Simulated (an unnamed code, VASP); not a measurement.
## One calculation of Cd3S5, two programs

```
Cd S
1.0
     5.81785    0.00000    0.00000
    -2.90892    5.03840    0.00000
     0.00000    0.00000    7.94438
Cd S
3 5
Direct
  0.58738 0.00000 0.50000
  0.00000 0.58738 0.50000
  0.41262 0.41262 0.50000
  0.33333 0.66667 0.27413
  0.33333 0.66667 0.72587
  0.66667 0.33333 0.72587
  0.66667 0.33333 0.27413
  0.00000 0.00000 0.50000
```

Alike in both runs: task relaxation of cell and atoms; functional PBE; k mesh 3 × 3 × 2; occupations gaussian, width 0.2 eV; no spin polarisation.

```csv
,VASP,unnamed code
version,VASP 6.6.1,unnamed code
potentials or method,"VASP PAW PBE potentials, release 64 (Cd, S)","scalar-relativistic, plane waves, PAW"
plane-wave cutoff (eV),600,420
valence electrons in the cell,66,90
```

The unnamed code gave:

```
relaxed volume (Å³/atom)                                                      : 27.42
relaxed length of the cell vector where the two differ most in proportion (Å) : 5.442
```

Question: Which values does VASP return?

Answer: Relaxed volume (Å³/atom): 36.46; relaxed length of the cell vector where the two differ most in proportion (Å): 6.345.

One of these differences is far larger than is usual between the two programs; its cause wasn't traced. VASP's potentials hold 66 valence electrons a cell and the unnamed code's 90, so a difference there can come from the potentials and not from the codes.

Noted on VASP's run: the volume moved by over 15 %.

Cost of the runs:

- unnamed code: 42 s of wall time on 1 thread of an AMD EPYC 9R45 (Zen 5), started by `dft run input.yaml --threads 1 --pin off --max-ram 2560MiB --backend cpu --events-out ev --progress --plain --runs-dir out`.

Each run was timed once on a shared host, so it is rough. The unnamed code's time covers its whole relaxation, of 16 steps. The unnamed code was a development build.
